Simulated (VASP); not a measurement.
Write the native input for VASP 6.6.1 that does the following.

- Task: single point
- Functional: r2SCAN
- Potentials or basis: VASP PAW PBE potentials, release 64 (Sn_d, O)
- Cutoff: 520 eV
- k mesh: 6 × 6 × 8
- Occupations: gaussian, width 0.05 eV
- Spin: no spin polarisation
- Dipole correction: no
- Further INCAR settings: ALGO = Normal; EDIFF = 1e-06; NBANDS = 35

Crystal: SnO2.

```
Sn O
1.0
     4.76022    0.00000    0.00000
     0.00000    4.76022    0.00000
     0.00000    0.00000    3.20057
Sn O
2 4
Direct
  0.97899 0.00000 0.00000
  0.50000 0.50000 0.50000
  0.30589 0.30589 0.00000
  0.19411 0.80589 0.50000
  0.69411 0.69411 0.00000
  0.80589 0.19411 0.50000
```

This cell differs from its parent crystal: atom 1 (Sn) moved by (-0.100, +0.000) A along x and z.

The input as run:

POSCAR

```
SnO2
1.0
    4.7602164758      0.0000000000      0.0000000000
    0.0000000000      4.7602164758      0.0000000000
    0.0000000000      0.0000000000      3.2005650987
Sn O
2 4
Direct
   -0.0210074480      0.0000000000      0.0000000000
    0.5000000000      0.5000000000      0.5000000000
    0.3058934984      0.3058934984      0.0000000000
    0.1941065016      0.8058934984      0.5000000000
    0.6941065016      0.6941065016      0.0000000000
    0.8058934984      0.1941065016      0.5000000000
```

INCAR.step1

```
SYSTEM = SnO2
ALGO     = Normal         ! electronic algorithm
EDIFF    = 1E-4           ! SCF threshold, eV
ENCUT    = 520            ! plane-wave cutoff, eV
GGA      = PE             ! functional
ISMEAR   = 0              ! smearing method
LASPH    = .True.         ! aspherical terms in the spheres
LCHARG   = .False.        ! write CHGCAR
LREAL    = .False.        ! projectors in reciprocal space
LWAVE    = .True.         ! write WAVECAR
NBANDS   = 35             ! bands
NELM     = 60             ! most SCF steps
PREC     = Accurate       ! precision mode
SIGMA    = 0.05           ! smearing width, eV
```

INCAR.step2

```
SYSTEM = SnO2
ALGO     = Normal         ! electronic algorithm
EDIFF    = 1E-6           ! SCF threshold, eV
ENCUT    = 520            ! plane-wave cutoff, eV
ISIF     = 2              ! what is computed and relaxed
ISMEAR   = 0              ! smearing method
ISTART   = 1            
LASPH    = .True.         ! aspherical terms in the spheres
LCHARG   = .False.        ! write CHGCAR
LMIXTAU  = .True.       
LREAL    = .False.        ! projectors in reciprocal space
LWAVE    = .False.        ! write WAVECAR
METAGGA  = R2SCAN         ! meta-GGA
NBANDS   = 35             ! bands
NELM     = 60             ! most SCF steps
PREC     = Accurate       ! precision mode
SIGMA    = 0.05           ! smearing width, eV
```

KPOINTS

```
k-points
0
Gamma
  6 6 8
  0 0 0
```

Potentials or basis: VASP PAW PBE potentials, release 64 (Sn_d, O).

Command:

```sh
$ cat potpaw_PBE.64/Sn_d/POTCAR potpaw_PBE.64/O/POTCAR > POTCAR
$ cp INCAR.step1 INCAR
$ mpirun -np 1 vasp_std > vasp.out
$ cp INCAR.step2 INCAR
$ mpirun -np 1 vasp_std > vasp.out
```

It gave:

The pressure is 1.7 GPa, the largest force is 2.502 eV/Å and the band gap on the k mesh is 1.68 eV.

Caveat: the cell differs from its parent crystal (atom 1 (Sn) moved by (-0.100, +0.000) A along x and z); the PAW data sets were made with another functional, which shifts forces and pressure a little; spin-orbit coupling is left out, which moves the levels of the heavy elements.

It took 11 min on 1 thread of Intel Xeon 8481C, on a shared host, peak memory 0.32 GiB.
